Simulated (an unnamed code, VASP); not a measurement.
# Two plane-wave programs on SnSe

```
Sn Se
1.0
     4.28533    0.00000    0.00000
     0.00000    4.28533    0.00000
     0.00000    0.00000   10.66097
Sn Se
2 2
Cartesian
  2.1427 0.0000 3.9683
  0.0000 2.1427 6.6926
  2.1427 0.0000 6.5676
  0.0000 2.1427 4.0934
```

Change from the starting cell: strain +0.000 along x and y, -0.030 along z, atoms carried along.

Alike in both runs: task single point; functional r2SCAN; k mesh 6 × 6 × 4; occupations gaussian, width 0.05 eV; no spin polarisation.

|  | VASP | unnamed code |
| --- | --- | --- |
| version | VASP 6.6.1 | unnamed code |
| potentials or method | VASP PAW PBE potentials, release 64 (Sn_d, Se) | scalar-relativistic, plane waves, PAW |
| plane-wave cutoff (eV) | 520 | 500 |
| valence electrons in the cell | 40 | 60 |

The unnamed code gave:

| Property | Result |
| --- | --- |
| gap on the k mesh at the Fermi level (eV) | 1.69 |
| least direct gap on the mesh (eV) | 1.69 |
| rms of the force components (eV/Å) | 0.295 |

Problem. Estimate VASP's values.

Solution. gap on the k mesh at the Fermi level (eV): 1.69; least direct gap on the mesh (eV): 1.69; rms of the force components (eV/Å): 0.304.

VASP's potentials were made for PBE, not for r2SCAN. Atom by atom the forces differ by 0.009 eV/Å (rms over components). The functional is the same, so the differences come from potentials, cutoffs and numerics. VASP's potentials hold 40 valence electrons a cell and the unnamed code's 60, so a difference there can come from the potentials and not from the codes.

Run times:

- unnamed code: 6.9 s of wall time on 1 thread of an AMD EPYC 9R45 (Zen 5), started by `dft run input.yaml --threads 1 --pin off --max-ram 2560MiB --backend cpu --events-out ev --progress --plain --runs-dir out`.

Each time is that of a single run on a shared host, so it is rough. A run may also have computed things that aren't shown. The unnamed code was a development build.
